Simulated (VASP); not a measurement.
# Tl (P6_3/mmc) in VASP: notebook, part 2 of 2

VASP 6.6.1.

### Step 4. Relaxation of cell and atoms, PBEsol

This run uses another cell than the first one, of 28.57 Å³/atom.

INCAR reads:

```
  ALGO = Normal
  EDIFF = 1E-6
  EDIFFG = -0.01
  ENCUT = 600
  GGA = PS
  IBRION = 2
  ISIF = 3
  ISMEAR = -1
  LASPH = True
  LCHARG = False
  LREAL = False
  LWAVE = False
  NELM = 100
  NSW = 60
  PREC = Accurate
  SIGMA = 0.05
```

KPOINTS reads:

```
k-points
0
Gamma
  9 9 5
```

POSCAR reads:

```
Tl
1.0
    3.4560000000      0.0000000000      0.0000000000
   -1.7280000000      2.9929837955      0.0000000000
    0.0000000000      0.0000000000      5.5250000000
Tl
2
Direct
    0.6666666667      0.3333333333      0.7500000000
    0.3333333333      0.6666666667      0.2500000000
```

Started as:

```bash
$ cat potpaw_PBE.64/Tl_d/POTCAR > POTCAR
$ mpirun -np 1 vasp_std > vasp.out
```

It took 2 min on 1 thread of Intel Xeon Platinum 8488C (Sapphire Rapids), shared host; peak memory 0.21 GiB.

It converged, with:

```
Free energy                           : -5.2516 eV
Relaxed volume                        : 28.62 Å³/atom
Relaxed cell                          : a = 3.402 Å, b = 3.402 Å, c = 5.710 Å, α = 90.00°, β = 90.00°, γ = 120.00°
Space group after relaxing (to 0.1 Å) : P6_3/mmc (No. 194)
Energy gained by relaxing             : 3.7 meV/atom
Ionic steps                           : 10
Pressure after relaxing               : 0.0 GPa
Band gap on the k mesh                : zero (bands 13 and 14 overlap by 3.35 eV)
```

The path:
| step | energy change (eV) | largest force (eV/Å) | pressure (GPa) | volume (Å³) |
| --- | --- | --- | --- | --- |
| 1 | 0.0000 | 0.0000 | 0.22 | 57.15 |
| 2 | -0.0030 | 0.0000 | -0.04 | 57.47 |
| 3 | -0.0052 | 0.0000 | -0.45 | 58.03 |
| 4 | -0.0074 | 0.0000 | -0.03 | 57.36 |
| 5 | -0.0074 | 0.0000 | 0.01 | 57.27 |
| 6 | -0.0074 | 0.0000 | 0.12 | 57.10 |
| 7 | -0.0074 | 0.0000 | 0.02 | 57.21 |
| 8 | -0.0074 | 0.0000 | 0.08 | 57.16 |
| 9 | -0.0075 | 0.0000 | 0.04 | 57.19 |
| 10 | -0.0075 | 0.0000 | 0.00 | 57.23 |

Final structure:
```cif
data_structure
_symmetry_space_group_name_H-M 'P 1'
_symmetry_Int_Tables_number 1
_cell_length_a 3.4020
_cell_length_b 3.4020
_cell_length_c 5.7100
_cell_angle_alpha 90.000
_cell_angle_beta 90.000
_cell_angle_gamma 120.000
_cell_volume 57.23
loop_
_atom_site_label
_atom_site_type_symbol
_atom_site_fract_x
_atom_site_fract_y
_atom_site_fract_z
_atom_site_occupancy
Tl1 Tl 0.66667 0.33333 0.75000 1
Tl2 Tl 0.33333 0.66667 0.25000 1
```

Levels at points of the mesh, in eV from the Fermi level:
| k point | band 10 | band 11 | band 12 | band 13 | band 14 | band 15 | band 16 | band 17 |
| --- | --- | --- | --- | --- | --- | --- | --- | --- |
| (0.00, 0.00, 0.00) | -11.04 | -10.06 | -5.58 | -3.02 | 8.57 | 8.57 | 9.71 | 10.52 |

Caveat: the PAW data sets were made with another functional, which shifts forces and pressure a little; spin-orbit coupling is left out, which moves the levels of the heavy elements.

### Step 5. Relaxation of cell and atoms, PBEsol+D3(BJ)

This run uses another cell than the first one, of 28.57 Å³/atom.

INCAR reads:

```
PREC = Accurate ; ENCUT = 600
EDIFF = 1E-6 ; ISMEAR = -1
SIGMA = 0.05 ; LREAL = False
LASPH = True ; NELM = 100
ALGO = Fast ; ISIF = 3
LWAVE = False ; LCHARG = False
GGA = PS ; IVDW = 12
IBRION = 2 ; NSW = 60
EDIFFG = -0.01
```

KPOINTS reads:

```
regular mesh
0
Gamma
  9 9 5
```

POSCAR is that of step 4.

Started as:

```bash
$ cat potpaw_PBE.64/Tl_d/POTCAR > POTCAR
$ mpirun -np 1 vasp_std > vasp.out
```

Run time: 2.7 min. Hardware: 1 thread of Intel Xeon Platinum 8488C (Sapphire Rapids), shared host; peak memory 0.23 GiB.

The run converged. Its results:

| Item | Value |
| --- | --- |
| Free energy | -6.0413 eV |
| Relaxed volume | 27.03 Å³/atom |
| Relaxed cell | a = 3.335 Å, b = 3.335 Å, c = 5.613 Å, α = 90.00°, β = 90.00°, γ = 120.00° |
| Space group after relaxing (to 0.1 Å) | P6_3/mmc (No. 194) |
| Energy gained by relaxing | 14.7 meV/atom |
| Ionic steps | 11 |
| Pressure after relaxing | 0.0 GPa |
| Band gap on the k mesh | zero (bands 13 and 14 overlap by 3.59 eV) |
| Dispersion energy per atom | -0.406 eV |

The path:
```csv
step,energy change (eV),largest force (eV/Å),pressure (GPa),volume (Å³)
1,0.0000,0.0000,-1.99,57.15
2,-0.0227,0.0000,-0.06,54.26
3,-0.0229,0.0000,0.21,53.96
4,-0.0261,0.0000,0.14,53.96
5,-0.0292,0.0000,0.10,53.93
6,-0.0293,0.0000,0.10,53.93
7,-0.0293,0.0000,0.10,53.93
8,-0.0293,0.0000,0.09,53.93
9,-0.0293,0.0000,0.10,53.93
10,-0.0294,0.0000,-0.10,54.12
11,-0.0294,0.0000,0.00,54.05
```

Final structure:
```cif
data_structure
_symmetry_space_group_name_H-M 'P 1'
_symmetry_Int_Tables_number 1
_cell_length_a 3.3345
_cell_length_b 3.3345
_cell_length_c 5.6132
_cell_angle_alpha 90.000
_cell_angle_beta 90.000
_cell_angle_gamma 120.000
_cell_volume 54.05
loop_
_atom_site_label
_atom_site_type_symbol
_atom_site_fract_x
_atom_site_fract_y
_atom_site_fract_z
_atom_site_occupancy
Tl1 Tl 0.66667 0.33333 0.75000 1
Tl2 Tl 0.33333 0.66667 0.25000 1
```

Levels at points of the mesh, in eV from the Fermi level:
| k point | band 9 | band 10 | band 11 | band 12 | band 13 | band 14 | band 15 | band 16 | band 17 |
| --- | --- | --- | --- | --- | --- | --- | --- | --- | --- |
| (0.00, 0.00, 0.00) | -11.07 | -11.07 | -10.48 | -5.62 | -3.30 | 9.01 | 9.01 | 10.01 | 10.70 |

Caveat: the PAW data sets were made with another functional, which shifts forces and pressure a little; spin-orbit coupling is left out, which moves the levels of the heavy elements.

### Step 6. Relaxation of cell and atoms, PBEsol+D4

This run uses another cell than the first one, of 28.57 Å³/atom.

INCAR reads:

```
SYSTEM = Tl
PREC     = Accurate       ! precision mode
ENCUT    = 600            ! plane-wave cutoff, eV
EDIFF    = 1E-6           ! SCF threshold, eV
ISMEAR   = -1             ! smearing method
SIGMA    = 0.05           ! smearing width, eV
LREAL    = .False.        ! projectors in reciprocal space
LASPH    = .True.         ! aspherical terms in the spheres
NELM     = 100            ! most SCF steps
ALGO     = Normal         ! electronic algorithm
ISIF     = 3              ! what is computed and relaxed
LWAVE    = .False.        ! write WAVECAR
LCHARG   = .False.        ! write CHGCAR
GGA      = PS             ! functional
IVDW     = 13             ! dispersion correction
IBRION   = 2              ! ionic algorithm
NSW      = 60             ! ionic steps
EDIFFG   = -0.01          ! ionic threshold
```

KPOINTS reads:

```
regular mesh
0
Gamma
  9 9 5
  0 0 0
```

POSCAR is that of step 5.

Potentials or basis: VASP PAW PBE potentials, release 64 (Tl_d).

Started as:

```bash
$ cat potpaw_PBE.64/Tl_d/POTCAR > POTCAR
$ mpirun -np 1 vasp_std > vasp.out
```

Run time: 1.7 min. Hardware: 1 thread of Intel Xeon Platinum 8488C (Sapphire Rapids), shared host; peak memory 0.22 GiB.

Results (log left out):

```
Free energy                           : -5.6958 eV
Relaxed volume                        : 27.74 Å³/atom
Relaxed cell                          : a = 3.367 Å, b = 3.367 Å, c = 5.651 Å, α = 90.00°, β = 90.00°, γ = 120.00°
Space group after relaxing (to 0.1 Å) : P6_3/mmc (No. 194)
Energy gained by relaxing             : 6.7 meV/atom
Ionic steps                           : 7
Pressure after relaxing               : 0.0 GPa
Band gap on the k mesh                : zero (bands 13 and 14 overlap by 3.49 eV)
Dispersion energy per atom            : -0.226 eV
```

The path:
| step | energy change (eV) | largest force (eV/Å) | pressure (GPa) | volume (Å³) |
| --- | --- | --- | --- | --- |
| 1 | 0.0000 | 0.0000 | -0.98 | 57.15 |
| 2 | -0.0078 | 0.0000 | -0.08 | 55.71 |
| 3 | -0.0084 | 0.0000 | 0.39 | 55.13 |
| 4 | -0.0085 | 0.0000 | 0.26 | 55.23 |
| 5 | -0.0111 | 0.0000 | 0.15 | 55.32 |
| 6 | -0.0132 | 0.0000 | -0.06 | 55.53 |
| 7 | -0.0135 | 0.0000 | 0.01 | 55.48 |

Final structure:
```
CELL_PARAMETERS angstrom
3.36694 0.00000 0.00000
-1.68347 2.91585 0.00000
0.00000 0.00000 5.65073
ATOMIC_POSITIONS crystal
Tl 0.66667 0.33333 0.75000
Tl 0.33333 0.66667 0.25000
```

Levels at points of the mesh, in eV from the Fermi level:
| k point | band 11 | band 12 | band 13 | band 14 | band 15 | band 16 |
| --- | --- | --- | --- | --- | --- | --- |
| (0.00, 0.00, 0.00) | -10.29 | -5.59 | -3.16 | 8.79 | 8.79 | 9.92 |

Caveat: the PAW data sets were made with another functional, which shifts forces and pressure a little; spin-orbit coupling is left out, which moves the levels of the heavy elements.

### Step 7. The runs side by side

```csv
task,level,spin,cell,k mesh,cutoff (eV),smearing,tolerance level,purpose,passes,dipole correction,gap on the mesh (eV),pressure (GPa),relaxed volume (Å³/atom)
relaxation of cell and atoms,PBEsol,off,"relaxed from a = 3.479, b = 3.479, c = 5.562 Å, angles 90.0, 90.0, 120.0°, 2 atoms",12 × 12 × 7,610,methfessel-paxton 0.05 eV,screening,cell,3,-,none,0.0,28.71
single point,BLYP+D3(BJ),"non-collinear, zero start, SOC","a = 3.409, b = 3.409, c = 5.450 Å, angles 90.0, 90.0, 120.0°, 2 atoms",9 × 9 × 5,520,methfessel-paxton 0.025 eV,-,-,-,no,-,3.8,-
relaxation of cell and atoms,PBEsol,off,"relaxed from a = 3.456, b = 3.456, c = 5.525 Å, angles 90.0, 90.0, 120.0°, 2 atoms",9 × 9 × 5,600,fermi-dirac 0.05 eV,-,-,-,no,none,0.0,28.62
relaxation of cell and atoms,PBEsol+D3(BJ),off,"relaxed from a = 3.456, b = 3.456, c = 5.525 Å, angles 90.0, 90.0, 120.0°, 2 atoms",9 × 9 × 5,600,fermi-dirac 0.05 eV,-,-,-,no,none,0.0,27.03
relaxation of cell and atoms,PBEsol+D4,off,"relaxed from a = 3.456, b = 3.456, c = 5.525 Å, angles 90.0, 90.0, 120.0°, 2 atoms",9 × 9 × 5,600,fermi-dirac 0.05 eV,-,-,-,no,none,0.0,27.74
```

Alike in all rows: potentials or basis VASP PAW PBE potentials, release 64 (Tl_d).

Caveats: the PAW data sets were made with another functional, which shifts forces and pressure a little; spin-orbit coupling is left out, which moves the levels of the heavy elements (at least some runs); three body term missing (at least some runs); the cell stands under pressure (at least some runs).

Absolute energies hang on the potentials; compare differences alone.

### Step 8. How close it comes

Step 4. The cell as given is a measured one (28.57 Å³/atom); PBEsol puts the equilibrium volume +0.1 % from it, thermal expansion not counted.

Step 5. The cell as given is a measured one (28.57 Å³/atom); PBEsol+D3(BJ) puts the equilibrium volume -5.4 % from it, thermal expansion not counted.

Step 6. The cell as given is a measured one (28.57 Å³/atom); PBEsol+D4 puts the equilibrium volume -2.9 % from it, thermal expansion not counted.
